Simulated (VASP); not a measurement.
Here is a VASP 6.6.1 calculation.

The input INCAR:

```
PREC = Accurate
ENCUT = 520
EDIFF = 1E-6
ISMEAR = -1
SIGMA = 0.1
LREAL = F
LASPH = T
NELM = 60
ALGO = Normal
ISIF = 2
LWAVE = F
LCHARG = F
GGA = RP
NBANDS = 20
```

Contents of KPOINTS:

```
Automatic mesh
0
Gamma
  5 5 7
```

Contents of POSCAR:

```
Cs
1.0
    8.8766321383      0.0000000000      0.0000000000
   -4.4383160692      7.6873889318      0.0000000000
    0.0000000000      0.0000000000      5.3351760896
Cs
3
Direct
    0.0000000000      0.0000000000      0.0000000000
    0.3333333333      0.6666666667      0.5000000000
    0.6666666667      0.3333333333      0.5000000000
```

Potentials or basis: VASP PAW PBE potentials, release 64 (Cs_sv).

Run with:

```bash
$ cat potpaw_PBE.64/Cs_sv/POTCAR > POTCAR
$ mpirun -np 1 vasp_std > vasp.out
```

Problem. What does it give for the band gap on the k mesh?

Solution. Zero (an odd number of electrons rules out a gap without spin polarisation).

Problem. Predict the pressure.

Solution. 0.2 GPa.

Caveat: the PAW data sets were made with another functional, which shifts forces and pressure a little; spin-orbit coupling is left out, which moves the levels of the heavy elements.

Run time: the RPBE single point behind this (3 atoms in its input) took 1.7 min of wall time on one MPI rank of Intel Xeon Platinum 8488C (Sapphire Rapids). The host was shared with other jobs.
